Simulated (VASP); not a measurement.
# WSO in VASP: further runs

The runs below take WSO through single point, with PBE.

Program: VASP 6.6.1. These are calculated values, not measurements. Logs are shortened: lines on timing, memory, paths and dates and some standing lists are left out, and cuts for length are marked.

## Step 1: The cell of the first run

The cell holds a slab with vacuum, 3 atoms: a = 2.992 Å, b = 2.986 Å, c = 30.212 Å, α = 90.00°, β = 90.00°, γ = 119.78°.

## Step 2: Single point, PBE (shear xy strain +0.5%)

Contents of INCAR:

```
SYSTEM = WSO
  PREC = Accurate
  ENCUT = 520
  EDIFF = 1E-6
  ISMEAR = -1
  SIGMA = 0.02
  LREAL = .FALSE.
  LASPH = .TRUE.
  NELM = 80
  ALGO = Normal
  ISIF = 2
  LWAVE = .FALSE.
  LCHARG = .FALSE.
  LDIPOL = .TRUE.
  IDIPOL = 3
  DIPOL = 0.5 0.5 0.298
  GGA = PE
  NBANDS = 20
```

Contents of KPOINTS:

```
Automatic mesh
0
G
  12 12 1
  0 0 0
```

Contents of POSCAR:

```
WSO
1.0
    2.9920685194      0.0074801713      0.0000000000
   -1.4895562413      2.5874672620      0.0000000000
    0.0000000000      0.0000000000     30.2124244000
W O S
1 1 1
Direct
    0.3330724736      0.6666696645      0.3030696061
    0.6669162440      0.3333339939      0.3412654844
    0.6666779491      0.3333296749      0.2493369844
```

Potentials or basis: VASP PAW PBE potentials, release 64 (W_sv, O, S).

Started as:

```bash
$ cat potpaw_PBE.64/W_sv/POTCAR potpaw_PBE.64/O/POTCAR potpaw_PBE.64/S/POTCAR > POTCAR
$ mpirun -np 1 vasp_std > vasp.out
```

OUTCAR:

```text
SYSTEM = WSO
   PREC = Accurate
   ENCUT = 520
   EDIFF = 1E-6
   ISMEAR = -1
   LREAL = .FALSE.
   LASPH = .TRUE.
   NELM = 80
   ISIF = 2
   GGA = PE

 ion  position               nearest neighbor table
   1  0.333  0.667  0.303-   2 2.08   2 2.08   2 2.08   3 2.37   3 2.37   3 2.37
   2  0.667  0.333  0.341-   1 2.08   1 2.08   1 2.08
   3  0.667  0.333  0.249-   1 2.37   1 2.37   1 2.37

  Warning from LATTYP: Monoclinic adjustment (A1->A3, A2->A1, A3->A2)!
  LATTYP: Found a simple monoclinic cell.
 ALAT       =     2.9855928436
 B/A-ratio  =    10.1194054188
 C/A-ratio  =     1.0021721066
 COS(beta)  =    -0.4967465479

  Lattice vectors:

 A1 = (  -1.4895562413,   2.5874672620,   0.0000000000)
 A2 = (   0.0000000000,   0.0000000000,  30.2124244000)
 A3 = (   2.9920685194,   0.0074801713,   0.0000000000)

Analysis of symmetry for initial positions (statically):
=====================================================================
 Subroutine PRICEL returns:
 Original cell was already a primitive cell.

 Routine SETGRP: Setting up the symmetry group for a
 simple monoclinic supercell.

 Subroutine GETGRP returns: Found  1 space group operations
 (whereof  1 operations were pure point group operations)
 out of a pool of  4 trial point group operations.

The static configuration has the point symmetry C_1 .

Analysis of symmetry for dynamics (positions and initial velocities):
=====================================================================
 Subroutine PRICEL returns:
 Original cell was already a primitive cell.

 Routine SETGRP: Setting up the symmetry group for a
 simple monoclinic supercell.

 Subroutine GETGRP returns: Found  1 space group operations
 (whereof  1 operations were pure point group operations)
 out of a pool of  4 trial point group operations.

The dynamic configuration has the point symmetry C_1 .

 Subroutine INISYM returns: Found  1 space group operations
 (whereof  1 operations are pure point group operations),
 and found     1 'primitive' translations

----------------------------------------------------------------------------------------

                                     Primitive cell

  volume of cell :     234.2376

  direct lattice vectors                    reciprocal lattice vectors
     2.992068519  0.007480171  0.000000000     0.333736630  0.192125902  0.000000000
    -1.489556241  2.587467262  0.000000000    -0.000964807  0.385922898  0.000000000
     0.000000000  0.000000000 30.212424400     0.000000000  0.000000000  0.033098966

  length of vectors
     2.992077870  2.985592844 30.212424400     0.385087653  0.385924104  0.033098966

  position of ions in fractional coordinates (direct lattice)
     0.333072474  0.666669664  0.303069606
     0.666916244  0.333333994  0.341265484
     0.666677949  0.333329675  0.249336984

  ion indices of the primitive-cell ions
   primitive index   ion index
                 1           1
                 2           2
                 3           3

----------------------------------------------------------------------------------------

 KPOINTS: Automatic mesh

Automatic generation of k-mesh.
 Grid dimensions read from file:
 generate k-points for:   12   12    1

 Generating k-lattice:

  Cartesian coordinates                     Fractional coordinates (reciprocal lattice)
     0.027811386  0.016010492  0.000000000     0.083333333 -0.000000000  0.000000000
    -0.000080401  0.032160242  0.000000000     0.000000000  0.083333333  0.000000000
     0.000000000  0.000000000  0.033098966     0.000000000  0.000000000  1.000000000

  Length of vectors
     0.032090638  0.032160342  0.033098966

  Shift w.r.t. Gamma in fractional coordinates (k-lattice)
     0.000000000  0.000000000  0.000000000

 Subroutine IBZKPT returns following result:
 ===========================================

 Found     74 irreducible k-points:

 Following reciprocal coordinates:
            Coordinates               Weight
  0.000000  0.000000  0.000000      1.000000
  0.083333 -0.000000  0.000000      2.000000
  0.166667 -0.000000  0.000000      2.000000
  0.250000  0.000000  0.000000      2.000000
  0.333333 -0.000000  0.000000      2.000000
  0.416667 -0.000000  0.000000      2.000000
[... 16 lines left out ...]
  0.250000  0.166667  0.000000      2.000000
  0.333333  0.166667  0.000000      2.000000
 [... further k-points ...]
   k-points           NKPTS =     74   k-points in BZ     NKDIM =     74   number of bands    NBANDS=     20
   number of dos      NEDOS =    301   number of ions     NIONS =      3
   total plane-waves  NPLWV = 138240
   dimension x,y,z NGX =    24 NGY =   24 NGZ =  240
   dimension x,y,z NGXF=    48 NGYF=   48 NGZF=  480
   ions per type =               1   1   1
   NGX,Y,Z   is equivalent  to a cutoff of  13.33, 13.36, 13.21 a.u.
   NGXF,Y,Z  is equivalent  to a cutoff of  26.67, 26.73, 26.41 a.u.
 SYSTEM =  WSO
   PREC   = accura    normal or accurate (medium, high low for compatibility)
   ISTART =      0    job   : 0-new  1-cont  2-samecut
   ICHARG =      2    charge: 1-file 2-atom 10-const
   ISPIN  =      1    spin polarized calculation?
   LNONCOLLINEAR =      F non collinear calculations
   LSORBIT =      F    spin-orbit coupling
   LASPH  =      T    aspherical Exc in radial PAW
   ENCUT  =  520.0 eV  38.22 Ry    6.18 a.u.   5.56  5.55 56.18*2*pi/ulx,y,z
   NELM   =     80;   NELMIN=  2; NELMDL= -5     # of ELM steps
   EDIFF  = 0.1E-05   stopping-criterion for ELM
   LREAL  =      F    real-space projection
   EDIFFG = 0.1E-04   stopping-criterion for IOM
   NSW    =      0    number of steps for IOM
   IBRION =     -1    ionic relax: 0-MD 1-quasi-New 2-CG
   NFREE  =      0    steps in history (QN), initial steepest desc. (CG)
   ISIF   =      2    stress and relaxation
   ISYM   =      2    0-nonsym 1-usesym 2-fastsym
   POTIM  = 0.5000    time-step for ionic-motion
   TEBEG  =    0.0;   TEEND  =   0.0 temperature during run
   PSTRESS=    0.0 pullay stress
   NELECT =      26.0000    total number of electrons
   NUPDOWN=      -1.0000    fix difference up-down
   EMIN   =  10.00;   EMAX   =-10.00  energy-range for DOS
   EFERMI =   0.00;   METHOD = LEGACY
   ISMEAR =    -1;   SIGMA  =   0.02  broadening in eV -4-tet -1-fermi 0-gaus
   EFERMI_NEDOS =   21; number of points for ismear=-14 and -15
   IALGO  =     38    algorithm
   IMIX   =      4    mixing-type and parameters
     AMIX     =   0.40;   BMIX     =  1.00
     AMIX_MAG =   1.60;   BMIX_MAG =  1.00
  volume/ion in A,a.u.               =      78.08       526.90
  Fermi-wavevector in a.u.,A,eV,Ry     =   0.786769  1.486777  8.422075  0.619005
  Thomas-Fermi vector in A             =   1.891374
   LORBIT       =      0    0 simple, 1 ext, 2 COOP (PROOUT), +10 PAW based schemes
   GGA     = PE    functional components
   LHFCALC =     F    Hartree Fock is set to
   AEXX    =    0.0000 exact exchange contribution
   IVDW    =     0    specifies the selected vdW correction
   LEPSILON=     F    determine dielectric tensor
   LRPA    =     F    only Hartree local field effects (RPA)
 non-spin polarized calculation
  energy-cutoff  :      520.00
  volume of cell :      234.24
 maximum number of plane-waves:      6395
 NGX is ok and might be reduce to    24
   NGX = 11   NGY = 11   NGZ =113

 number of electron      26.0000004 magnetization

 dipolmoment           0.000000      0.000000      0.069791 electrons x Angstroem

 Free energy of the ion-electron system (eV)
  ---------------------------------------------------
  ext. energy  EPLUGINS =         0.00000000
  ---------------------------------------------------
  free energy    TOTEN  =       -25.83417909 eV

  energy without entropy =      -25.83417909  energy(sigma->0) =      -25.83417909

 E-fermi :  -2.7555     XC(G=0):  -2.4222

 val. band max:       -3.2029031223   @ k =   0.0000   0.0000   0.0000
 cond. band min:      -1.6581349481   @ k =   0.3333   0.3333   0.0000
 fundamental gap:      1.5447681743
 Fermi energy:        -2.7554761584

 k-point     1 :       0.0000    0.0000    0.0000
  band No.  band energies     occupation
      1     -78.1378      2.00000
      2     -42.4501      2.00000
      3     -42.0856      2.00000
      4     -42.0749      2.00000
      5     -22.8299      2.00000
      6     -18.3888      2.00000
[... 12 lines left out ...]
     19       1.2657      0.00000
     20       1.8029      0.00000

 k-point     2 :       0.0833   -0.0000    0.0000
  band No.  band energies     occupation
      1     -78.1352      2.00000
      2     -42.4418      2.00000
      3     -42.1297      2.00000
      4     -42.0851      2.00000
      5     -22.7766      2.00000
      6     -18.3126      2.00000
[... 12 lines left out ...]
     19       1.5235      0.00000
     20       1.9697      0.00000

 k-point     3 :       0.1667   -0.0000    0.0000
  band No.  band energies     occupation
      1     -78.1280      2.00000
      2     -42.4192      2.00000
      3     -42.2496      2.00000
      4     -42.1114      2.00000
      5     -22.6413      2.00000
      6     -18.0825      2.00000
[... 12 lines left out ...]
     19       2.2612      0.00000
     20       2.5246      0.00000

 k-point     4 :       0.2500    0.0000    0.0000
  band No.  band energies     occupation
      1     -78.1181      2.00000
      2     -42.4160      2.00000
      3     -42.3821      2.00000
      4     -42.1471      2.00000
      5     -22.4812      2.00000
      6     -17.7062      2.00000
[... 12 lines left out ...]
     19       3.0931      0.00000
     20       3.4297      0.00000

 k-point     5 :       0.3333   -0.0000    0.0000
  band No.  band energies     occupation
      1     -78.1082      2.00000
      2     -42.5687      2.00000
      3     -42.3545      2.00000
      4     -42.1824      2.00000
      5     -22.3492      2.00000
      6     -17.2353      2.00000
[... 12 lines left out ...]
     19       4.0062      0.00000
     20       4.2468      0.00000

 k-point     6 :       0.4167   -0.0000    0.0000
  band No.  band energies     occupation
      1     -78.1010      2.00000
      2     -42.6808      2.00000
      3     -42.3314      2.00000
      4     -42.2081      2.00000
      5     -22.2696      2.00000
      6     -16.8040      2.00000
[... 12 lines left out ...]
     19       4.2230      0.00000
     20       5.3287      0.00000

 k-point     7 :       0.5000    0.0000    0.0000
  band No.  band energies     occupation
      1     -78.0983      2.00000
      2     -42.7214      2.00000
      3     -42.3229      2.00000
      4     -42.2175      2.00000
      5     -22.2440      2.00000
      6     -16.6200      2.00000
[... 12 lines left out ...]
     19       5.0066      0.00000
     20       5.2355      0.00000
[... 277 lines left out ...]
 k-point    20 :      -0.0000    0.1667    0.0000
  band No.  band energies     occupation
      1     -78.1278      2.00000
      2     -42.4189      2.00000
      3     -42.2462      2.00000
      4     -42.1168      2.00000
      5     -22.6404      2.00000
      6     -18.0800      2.00000
[... 12 lines left out ...]
     19       2.2652      0.00000
     20       2.5292      0.00000

 k-point    21 :       0.0833    0.1667    0.0000
  band No.  band energies     occupation
      1     -78.1216      2.00000
      2     -42.4007      2.00000
      3     -42.3397      2.00000
      4     -42.1464      2.00000
      5     -22.5352      2.00000
      6     -17.8515      2.00000
[... 12 lines left out ...]
     19       2.7895      0.00000
     20       3.1188      0.00000

 k-point    22 :       0.1667    0.1667    0.0000
  band No.  band energies     occupation
      1     -78.1131      2.00000
      2     -42.4586      2.00000
      3     -42.3695      2.00000
      4     -42.2003      2.00000
      5     -22.4072      2.00000
      6     -17.4833      2.00000
[... 12 lines left out ...]
     19       3.5693      0.00000
     20       3.9496      0.00000

 k-point    23 :       0.2500    0.1667    0.0000
  band No.  band energies     occupation
      1     -78.1045      2.00000
      2     -42.5654      2.00000
      3     -42.3429      2.00000
      4     -42.2598      2.00000
      5     -22.2972      2.00000
      6     -17.0315      2.00000
[... 12 lines left out ...]
     19       4.5975      0.00000
     20       4.7095      0.00000

 k-point    24 :       0.3333    0.1667    0.0000
  band No.  band energies     occupation
      1     -78.0982      2.00000
      2     -42.6417      2.00000
      3     -42.3230      2.00000
      4     -42.3047      2.00000
      5     -22.2277      2.00000
      6     -16.6258      2.00000
[... 12 lines left out ...]
     19       5.0341      0.00000
     20       5.9819      0.00000

 [... further k-points ...]

------------------------ aborting loop because EDIFF is reached ----------------------------------------

 vacuum level on the upper side and lower side of the slab       (xc-potential included)         0.793        -0.809

  FORCE on cell =-STRESS in cart. coord.  units (eV):
  Direction    XX          YY          ZZ          XY          YZ          ZX
  --------------------------------------------------------------------------------------
  -------------------------------------------------------------------------------------
  Total        1.1237081      1.1247092      1.1667879     -0.1800507      0.0000048      0.0009363
  in kB        7.6861264      7.6929743      7.9807907     -1.2315409      0.0000331      0.0064042
  external PRESSURE =       7.7866305 kB  Pullay stress =       0.0000000 kB

 VOLUME and BASIS-vectors are now :
 -----------------------------------------------------------------------------
  energy-cutoff  :      520.00
  volume of cell :      234.24
      direct lattice vectors                 reciprocal lattice vectors
     2.992068519  0.007480171  0.000000000     0.333736630  0.192125902  0.000000000
    -1.489556241  2.587467262  0.000000000    -0.000964807  0.385922898  0.000000000
     0.000000000  0.000000000 30.212424400     0.000000000  0.000000000  0.033098966

 POSITION                                       TOTAL-FORCE (eV/Angst)
 -----------------------------------------------------------------------------------
      0.00353      1.72748      9.15647        -0.006412     -0.000001     -0.150989
      1.49894      0.86748     10.31046         0.004083      0.000005      0.522635
      1.49823      0.86747      7.53307         0.002330     -0.000003     -0.371646
 -----------------------------------------------------------------------------------
    total drift:                               -0.000063     -0.000013     -0.000087

  FREE ENERGIE OF THE ION-ELECTRON SYSTEM (eV)
  ---------------------------------------------------
  free  energy   TOTEN  =       -25.8341790943 eV

  energy  without entropy=      -25.8341790943  energy(sigma->0) =      -25.83417909

 vacuum level on the upper side and lower side of the slab         3.162         1.533
```

Wall time 11 min (1 thread of AMD EPYC 7R13 (Zen 3), shared host); peak memory 0.58 GiB.

Results:

```yaml
Free_energy: -25.8342 eV
Largest_force: 0.523 eV/Å
Band_gap_on_the_k_mesh: 1.54 eV (least direct gap 2.35 eV)
```

Forces on the atoms (eV/Å):
```
W   -0.006  0.000 -0.151
O    0.004  0.000  0.523
S    0.002  0.000 -0.372
```

Caveat: the cell differs from its parent crystal (shear xy strain +0.5%); spin-orbit coupling is left out, which moves the levels of the heavy elements.

## Step 3: Single point, PBE

Contents of INCAR:

```
SYSTEM = WSO
ALGO     = Normal         ! electronic algorithm
DIPOL    = 0.5 0.5 0.298
EDIFF    = 1E-6           ! SCF threshold, eV
ENCUT    = 1000           ! plane-wave cutoff, eV
GGA      = PE             ! functional
GGA_COMPAT= .FALSE.      
IDIPOL   = 3            
ISIF     = 2              ! what is computed and relaxed
ISMEAR   = -1             ! smearing method
LASPH    = .TRUE.         ! aspherical terms in the spheres
LCHARG   = .FALSE.        ! write CHGCAR
LDIPOL   = .TRUE.       
LREAL    = .FALSE.        ! projectors in reciprocal space
LWAVE    = .FALSE.        ! write WAVECAR
NBANDS   = 20             ! bands
NELM     = 120            ! most SCF steps
NELMDL   = -8           
PREC     = Accurate       ! precision mode
SIGMA    = 0.02           ! smearing width, eV
```

Contents of KPOINTS:

```
k-points
0
G
  12 12 1
  0 0 0
```

Contents of POSCAR:

```
WSO
1.0
    2.9920685194      0.0000000000      0.0000000000
   -1.4960342597      2.5912073477      0.0000000000
    0.0000000000      0.0000000000     30.2124244000
W O S
1 1 1
Direct
    0.3333333333      0.6666666667      0.3030705819
    0.6666666667      0.3333333333      0.3412662996
    0.6666666667      0.3333333333      0.2493351934
```

Potentials or basis: VASP PAW PBE potentials, release 64 (W_sv, O_h, S).

Started as:

```bash
$ cat potpaw_PBE.64/W_sv/POTCAR potpaw_PBE.64/O_h/POTCAR potpaw_PBE.64/S/POTCAR > POTCAR
$ mpirun -np 1 vasp_std > vasp.out
```

It took 11 min on 1 thread of Intel Xeon 6975P-C (Granite Rapids), shared host; peak memory 0.84 GiB.

It converged, with:

```yaml
Free_energy: -25.8572 eV
Largest_force: 0.517 eV/Å
Band_gap_on_the_k_mesh: 1.55 eV (least direct gap 2.38 eV)
```

Forces in eV/Å, atoms in the order of the input:
```
W    0.000  0.000 -0.152
O    0.000  0.000  0.517
S    0.000  0.000 -0.366
```

Levels at points of the mesh, in eV from the valence-band top:
```
           k point  band 10  band 11  band 12  band 13  band 14  band 15  band 16  band 17
(0.00, 0.00, 0.00)    -3.56    -2.29    -2.29     0.00     2.38     2.38     2.91     2.91
(0.50, 0.00, 0.00)    -5.24    -3.07    -2.39    -1.38     2.54     3.03     3.61     4.70
```

Caveat: spin-orbit coupling is left out, which moves the levels of the heavy elements.
